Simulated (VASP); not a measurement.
# Al6Ru (Cmcm) in VASP: notebook

The runs below take Al6Ru through single point, relaxation of cell and atoms, relaxation of shape and atoms at fixed volume, with PBEsol.

Everything below comes from runs of VASP 6.6.1. Logs are shortened: lines on timing, memory, paths and dates and some standing lists are left out, and cuts for length are marked.

## (1) The cell of the first run

Symmetry: Cmcm, No. 63, orthorhombic system. The conventional cell has a = 7.460 Å, b = 6.520 Å, c = 8.913 Å, α = 90.00°, β = 90.00°, γ = 90.00°. Al (site symmetry 2) has 2 Ru at 2.62 Å and 11 Al at 2.70 to 3.42 Å within 3.5 Å. Within 3.5 Å of Al (site symmetry m) lie 1 Ru at 2.50 Å and 12 Al at 2.56 to 3.41 Å. Within 3.5 Å of Al (site symmetry m) lie 2 Ru at 2.56 to 2.62 Å and 13 Al at 2.70 to 3.42 Å. Ru (site symmetry m2m) has 10 Al at 2.50 to 2.62 Å within 3.3 Å.

## (2) Single point, PBEsol

File INCAR:

```
SYSTEM = Al6Ru
ALGO = Normal ; EDIFF = 1E-6
ENCUT = 500 ; GGA = PS
GGA_COMPAT = .False. ; ISIF = 2
ISMEAR = 0 ; LASPH = .True.
LCHARG = .False. ; LREAL = .False.
LWAVE = .False. ; NBANDS = 45
NELM = 120 ; PREC = Accurate
SIGMA = 0.1
```

File KPOINTS:

```
k-points
0
Gamma
  4 4 2
  0 0 0
```

File POSCAR:

```
Al6Ru
1.0
    3.7297716873     -3.2601280980      0.0000000000
    3.7297716873      3.2601280980      0.0000000000
    0.0000000000      0.0000000000      8.9130046800
Al Ru
12 2
Direct
    0.3190148800      0.3190148800      0.0000000000
    0.6809851200      0.6809851200      0.5000000000
    0.6809851200      0.6809851200      0.0000000000
    0.3190148800      0.3190148800      0.5000000000
    0.8571994000      0.1428006000      0.0984101400
    0.1428006000      0.8571994000      0.5984101400
    0.8571994000      0.1428006000      0.4015898600
    0.1428006000      0.8571994000      0.9015898600
    0.0210455800      0.6172270000      0.2500000000
    0.9789544200      0.3827730000      0.7500000000
    0.3827730000      0.9789544200      0.2500000000
    0.6172270000      0.0210455800      0.7500000000
    0.5350265800      0.4649734200      0.2500000000
    0.4649734200      0.5350265800      0.7500000000
```

Potentials or basis: VASP PAW PBE potentials, release 64 (Al, Ru_pv).

On the command line:

```sh
$ cat potpaw_PBE.64/Al/POTCAR potpaw_PBE.64/Ru_pv/POTCAR > POTCAR
$ mpirun -np 1 vasp_std > vasp.out
```

OUTCAR:

```text
SYSTEM = Al6Ru
   EDIFF = 1E-6
   ENCUT = 500
   GGA = PS
   ISIF = 2
   ISMEAR = 0
   LASPH = .True.
   LREAL = .False.
   NELM = 120
   PREC = Accurate

 ion  position               nearest neighbor table
   1  0.319  0.319  0.000-  13 2.62  14 2.62   3 2.70   5 2.70   8 2.70  10 2.79  11 2.79   8 2.83
                             5 2.83   9 2.96  12 2.96
   2  0.681  0.681  0.500-  13 2.62  14 2.62   4 2.70   6 2.70   7 2.70   9 2.79  12 2.79   7 2.83
                             6 2.83  11 2.96  10 2.96
   3  0.681  0.681  0.000-  13 2.62  14 2.62   1 2.70   5 2.70   8 2.70   9 2.79  12 2.79   5 2.83
                             8 2.83  11 2.96  10 2.96
   4  0.319  0.319  0.500-  13 2.62  14 2.62   2 2.70   6 2.70   7 2.70  10 2.79  11 2.79   6 2.83
                             7 2.83   9 2.96  12 2.96
   5  0.857  0.143  0.098-  13 2.50   8 2.56   1 2.70   3 2.70   7 2.70   3 2.83   1 2.83   9 2.92
                            11 2.92   9 2.95  11 2.95
   6  0.143  0.857  0.598-  14 2.50   7 2.56   2 2.70   4 2.70   8 2.70   2 2.83   4 2.83  10 2.92
                            12 2.92  10 2.95  12 2.95
   7  0.857  0.143  0.402-  13 2.50   6 2.56   2 2.70   4 2.70   5 2.70   2 2.83   4 2.83   9 2.92
                            11 2.92   9 2.95  11 2.95
   8  0.143  0.857  0.902-  14 2.50   5 2.56   1 2.70   3 2.70   6 2.70   3 2.83   1 2.83  10 2.92
                            12 2.92  10 2.95  12 2.95
   9  0.021  0.617  0.250-  13 2.56  13 2.62  11 2.70   2 2.79   3 2.79   5 2.92   7 2.92   5 2.95
                             7 2.95   1 2.96   4 2.96
  10  0.979  0.383  0.750-  14 2.56  14 2.62  12 2.70   4 2.79   1 2.79   8 2.92   6 2.92   8 2.95
                             6 2.95   2 2.96   3 2.96
  11  0.383  0.979  0.250-  13 2.56  13 2.62   9 2.70   4 2.79   1 2.79   7 2.92   5 2.92   5 2.95
                             7 2.95   2 2.96   3 2.96
  12  0.617  0.021  0.750-  14 2.56  14 2.62  10 2.70   2 2.79   3 2.79   6 2.92   8 2.92   8 2.95
                             6 2.95   1 2.96   4 2.96
  13  0.535  0.465  0.250-   5 2.50   7 2.50  11 2.56   9 2.56   4 2.62   1 2.62   2 2.62   3 2.62
                            11 2.62   9 2.62
  14  0.465  0.535  0.750-   6 2.50   8 2.50  10 2.56  12 2.56   4 2.62   1 2.62   2 2.62   3 2.62
                            12 2.62  10 2.62

  LATTYP: Found a base centered orthorhombic cell.
 ALAT       =     6.5202561960
 B/A-ratio  =     1.1440567902
 C/A-ratio  =     1.3669715441

  Lattice vectors:

 A1 = (  -3.7297716873,  -3.2601280980,   0.0000000000)
 A2 = (   3.7297716873,  -3.2601280980,   0.0000000000)
 A3 = (   0.0000000000,   0.0000000000,   8.9130046800)

Analysis of symmetry for initial positions (statically):
=====================================================================
 Subroutine PRICEL returns:
 Original cell was already a primitive cell.

 Routine SETGRP: Setting up the symmetry group for a
 base centered orthorhombic supercell.

 Subroutine GETGRP returns: Found  8 space group operations
 (whereof  4 operations were pure point group operations)
 out of a pool of  8 trial point group operations.

The static configuration has the point symmetry C_2h.
 The point group associated with its full space group is D_2h.

Analysis of symmetry for dynamics (positions and initial velocities):
=====================================================================
 Subroutine PRICEL returns:
 Original cell was already a primitive cell.

 Routine SETGRP: Setting up the symmetry group for a
 base centered orthorhombic supercell.

 Subroutine GETGRP returns: Found  8 space group operations
 (whereof  4 operations were pure point group operations)
 out of a pool of  8 trial point group operations.

The dynamic configuration has the point symmetry C_2h.
 The point group associated with its full space group is D_2h.

 Subroutine INISYM returns: Found  8 space group operations
 (whereof  4 operations are pure point group operations),
 and found     1 'primitive' translations

----------------------------------------------------------------------------------------

                                     Primitive cell

  volume of cell :     216.7560

  direct lattice vectors                    reciprocal lattice vectors
     3.729771687 -3.260128098  0.000000000     0.134056463 -0.153368207  0.000000000
     3.729771687  3.260128098  0.000000000     0.134056463  0.153368207  0.000000000
     0.000000000  0.000000000  8.913004680     0.000000000  0.000000000  0.112195610

  length of vectors
[... 59 lines left out ...]
 Found     14 irreducible k-points:

 Following reciprocal coordinates:
            Coordinates               Weight
  0.000000  0.000000  0.000000      1.000000
  0.250000 -0.000000  0.000000      4.000000
  0.500000 -0.000000  0.000000      2.000000
  0.250000  0.250000  0.000000      2.000000
  0.500000  0.250000  0.000000      4.000000
 -0.250000  0.250000  0.000000      2.000000
  0.500000  0.500000  0.000000      1.000000
  0.000000  0.000000  0.500000      1.000000
  0.250000 -0.000000  0.500000      4.000000
  0.500000 -0.000000  0.500000      2.000000
  0.250000  0.250000  0.500000      2.000000
  0.500000  0.250000  0.500000      4.000000
 -0.250000  0.250000  0.500000      2.000000
  0.500000  0.500000  0.500000      1.000000
   k-points           NKPTS =     14   k-points in BZ     NKDIM =     14   number of bands    NBANDS=     45
   number of dos      NEDOS =    301   number of ions     NIONS =     14
   total plane-waves  NPLWV =  90720
   dimension x,y,z NGX =    36 NGY =   36 NGZ =   70
   dimension x,y,z NGXF=    72 NGYF=   72 NGZF=  140
   ions per type =              12   2
   NGX,Y,Z   is equivalent  to a cutoff of  12.08, 12.08, 13.06 a.u.
   NGXF,Y,Z  is equivalent  to a cutoff of  24.16, 24.16, 26.11 a.u.
 SYSTEM =  Al6Ru
   PREC   = accura    normal or accurate (medium, high low for compatibility)
   ISTART =      0    job   : 0-new  1-cont  2-samecut
   ICHARG =      2    charge: 1-file 2-atom 10-const
   ISPIN  =      1    spin polarized calculation?
   LNONCOLLINEAR =      F non collinear calculations
   LSORBIT =      F    spin-orbit coupling
   LASPH  =      T    aspherical Exc in radial PAW
   ENCUT  =  500.0 eV  36.75 Ry    6.06 a.u.   9.03  9.03 16.25*2*pi/ulx,y,z
   NELM   =    120;   NELMIN=  2; NELMDL= -5     # of ELM steps
   EDIFF  = 0.1E-05   stopping-criterion for ELM
   LREAL  =      F    real-space projection
   EDIFFG = 0.1E-04   stopping-criterion for IOM
   NSW    =      0    number of steps for IOM
   IBRION =     -1    ionic relax: 0-MD 1-quasi-New 2-CG
   NFREE  =      0    steps in history (QN), initial steepest desc. (CG)
   ISIF   =      2    stress and relaxation
   ISYM   =      2    0-nonsym 1-usesym 2-fastsym
   POTIM  = 0.5000    time-step for ionic-motion
   TEBEG  =    0.0;   TEEND  =   0.0 temperature during run
   PSTRESS=    0.0 pullay stress
   NELECT =      64.0000    total number of electrons
   NUPDOWN=      -1.0000    fix difference up-down
   EMIN   =  10.00;   EMAX   =-10.00  energy-range for DOS
   EFERMI =   0.00;   METHOD = LEGACY
   ISMEAR =     0;   SIGMA  =   0.10  broadening in eV -4-tet -1-fermi 0-gaus
   EFERMI_NEDOS =   21; number of points for ismear=-14 and -15
   IALGO  =     38    algorithm
   IMIX   =      4    mixing-type and parameters
     AMIX     =   0.40;   BMIX     =  1.00
     AMIX_MAG =   1.60;   BMIX_MAG =  1.00
  volume/ion in A,a.u.               =      15.48       104.48
  Fermi-wavevector in a.u.,A,eV,Ry     =   1.090129  2.060045 16.168902  1.188381
  Thomas-Fermi vector in A             =   2.226347
   LORBIT       =      0    0 simple, 1 ext, 2 COOP (PROOUT), +10 PAW based schemes
   GGA     = PS    functional components
   LHFCALC =     F    Hartree Fock is set to
   AEXX    =    0.0000 exact exchange contribution
   IVDW    =     0    specifies the selected vdW correction
   LEPSILON=     F    determine dielectric tensor
   LRPA    =     F    only Hartree local field effects (RPA)
 non-spin polarized calculation
 Gauss-broadening in eV      SIGMA  =   0.10
  energy-cutoff  :      500.00
  volume of cell :      216.76
 maximum number of plane-waves:      5534
   NGX = 19   NGY = 19   NGZ = 33

 number of electron      64.0000000 magnetization

 Free energy of the ion-electron system (eV)
  ---------------------------------------------------
  ext. energy  EPLUGINS =         0.00000000
  ---------------------------------------------------
  free energy    TOTEN  =       -73.90676946 eV

  energy without entropy =      -73.89108117  energy(sigma->0) =      -73.89892531

 E-fermi :   8.8690     XC(G=0): -10.8579

 val. band max:        8.8663156022   @ k =   0.5000  -0.0000   0.5000
 cond. band min:       8.8842428410   @ k =   0.0000   0.0000   0.0000
 fundamental gap:      0.0179272388
 Fermi energy:         8.8689929836

 k-point     1 :       0.0000    0.0000    0.0000
  band No.  band energies     occupation
      1     -33.6634      2.00000
      2     -33.6631      2.00000
      3     -33.6576      2.00000
      4     -33.6575      2.00000
      5     -33.6250      2.00000
      6     -33.6231      2.00000
[... 647 lines left out ...]
     43      12.6480      0.00000
     44      12.6496      0.00000
 [bands above 44 left out]

------------------------ aborting loop because EDIFF is reached ----------------------------------------

  FORCE on cell =-STRESS in cart. coord.  units (eV):
  Direction    XX          YY          ZZ          XY          YZ          ZX
  --------------------------------------------------------------------------------------
  -------------------------------------------------------------------------------------
  Total        1.0756895      1.4505750     -0.0348394      0.0000000      0.0000000      0.0000000
  in kB        7.9510867     10.7220966     -0.2575195      0.0000000      0.0000000      0.0000000
  external PRESSURE =       6.1385546 kB  Pullay stress =       0.0000000 kB

 VOLUME and BASIS-vectors are now :
 -----------------------------------------------------------------------------
  energy-cutoff  :      500.00
  volume of cell :      216.76
      direct lattice vectors                 reciprocal lattice vectors
     3.729771687 -3.260128098  0.000000000     0.134056463 -0.153368207  0.000000000
     3.729771687  3.260128098  0.000000000     0.134056463  0.153368207  0.000000000
     0.000000000  0.000000000  8.913004680     0.000000000  0.000000000  0.112195610

 POSITION                                       TOTAL-FORCE (eV/Angst)
 -----------------------------------------------------------------------------------
      2.37971      0.00000      0.00000         0.053406      0.000000     -0.000000
      5.07984      0.00000      4.45650        -0.053406      0.000000     -0.000000
      5.07984      0.00000      0.00000        -0.053406      0.000000      0.000000
      2.37971      0.00000      4.45650         0.053406      0.000000      0.000000
      3.72977     -2.32903      0.87713         0.000000      0.006218      0.062352
      3.72977      2.32903      5.33363         0.000000     -0.006218      0.062352
      3.72977     -2.32903      3.57937         0.000000      0.006218     -0.062352
      3.72977      2.32903      8.03587         0.000000     -0.006218     -0.062352
      2.38061      1.94363      2.22825         0.077836      0.024534     -0.000000
      5.07893     -1.94363      6.68475        -0.077836     -0.024534     -0.000000
      5.07893      1.94363      2.22825        -0.077836      0.024534     -0.000000
      2.38061     -1.94363      6.68475         0.077836     -0.024534      0.000000
      3.72977     -0.22838      2.22825         0.000000     -0.026292     -0.000000
      3.72977      0.22838      6.68475         0.000000      0.026292      0.000000
 -----------------------------------------------------------------------------------
    total drift:                                0.000000      0.000000     -0.000000

  FREE ENERGIE OF THE ION-ELECTRON SYSTEM (eV)
  ---------------------------------------------------
  free  energy   TOTEN  =       -73.9067694557 eV

  energy  without entropy=      -73.8910811668  energy(sigma->0) =      -73.89892531
```

Run time: 92 s. Hardware: 1 thread of Intel Xeon (Emerald Rapids), shared host; peak memory 0.33 GiB.

What came out:

| Property | Result |
| --- | --- |
| Free energy | -73.9068 eV |
| Pressure | 0.6 GPa |
| Largest force | 0.082 eV/Å |
| Band gap on the k mesh | zero (bands 32 and 33 overlap by 0.28 eV) |

Forces in eV/Å, atoms in the order of the input:
```
Al   0.053  0.000  0.000
Al  -0.053  0.000  0.000
Al  -0.053  0.000  0.000
Al   0.053  0.000  0.000
Al   0.000  0.006  0.062
Al   0.000 -0.006  0.062
Al   0.000  0.006 -0.062
Al   0.000 -0.006 -0.062
Al   0.078  0.025  0.000
Al  -0.078 -0.025  0.000
Al  -0.078  0.025  0.000
Al   0.078 -0.025  0.000
Ru   0.000 -0.026  0.000
Ru   0.000  0.026  0.000
```

Levels at points of the mesh, in eV from the Fermi level:
| k point | band 30 | band 31 | band 32 | band 33 | band 34 | band 35 |
| --- | --- | --- | --- | --- | --- | --- |
| (0.00, 0.00, 0.00) | -1.26 | -0.94 | -0.74 | 0.02 | 0.92 | 1.11 |
| (0.50, 0.00, 0.00) | -1.18 | -0.69 | -0.46 | -0.11 | 0.07 | 0.47 |
| (0.50, 0.50, 0.00) | -0.57 | -0.48 | -0.27 | -0.15 | 0.78 | 1.89 |
| (0.00, 0.00, 0.50) | -0.88 | -0.80 | -0.80 | 0.75 | 0.75 | 0.82 |
| (0.50, 0.00, 0.50) | -1.48 | 0.00 | 0.00 | 0.84 | 0.84 | 1.13 |
| (0.50, 0.50, 0.50) | -1.45 | -0.76 | -0.76 | 2.67 | 2.67 | 2.95 |

Caveat: the PAW data sets were made with another functional, which shifts forces and pressure a little.

[end of part 1 of 2]
